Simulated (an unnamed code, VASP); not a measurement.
# InSb: VASP beside the unnamed code

```
In Sb
1.0
     0.00000    3.02353    3.02353
     3.02353    0.00000    3.02353
     3.02353    3.02353    0.00000
In Sb
1 1
Direct
  0.00000 0.00000 0.00000
  0.50000 0.50000 0.50000
```

Alike in both runs: functional PBEsol; k mesh 5 × 5 × 5; no spin polarisation.

The unnamed code relaxed the structure, and its values are those at the end. VASP's run is a single point on that final structure, the one shown.

|  | VASP | unnamed code |
| --- | --- | --- |
| version | VASP 6.6.1 | unnamed code |
| potentials or method | VASP PAW PBE potentials, release 64 (In_d, Sb), cutoff 500 eV | PAW plane waves |
| occupations | fermi-dirac, width 0.1 eV | fermi-dirac |
| valence electrons in the cell | 18 | 28 |

```csv
,VASP,unnamed code,unnamed code less VASP
gap on the k mesh at the Fermi level (eV),none,none,-
pressure (GPa),0.0,0.0,-0.04
```

VASP's potentials were made for PBE, not for PBEsol. A gap of «none» marks a metal or a gap that the smearing closes. VASP's potentials hold 18 valence electrons a cell and the unnamed code's 28, so a difference there can come from the potentials and not from the codes.

Spin-orbit coupling is off throughout.

Cost of the runs:

|  | VASP | unnamed code |
| --- | --- | --- |
| wall time | not given | 8.9 s |
| run on | 1 core | 1 thread |
| processor | AMD EPYC 7R13 | Arm Neoverse N1 |
| launch command | `mpirun -np 1 vasp_std > vasp.out` | `dft run input.yaml --threads 1 --pin off --max-ram 2560MiB --backend cpu --events-out ev --progress --plain --runs-dir out` |

Each time is that of a single run on a host shared with other jobs, which can slow it. The unnamed code's time covers its whole relaxation, of 5 steps. The unnamed code was a development build.
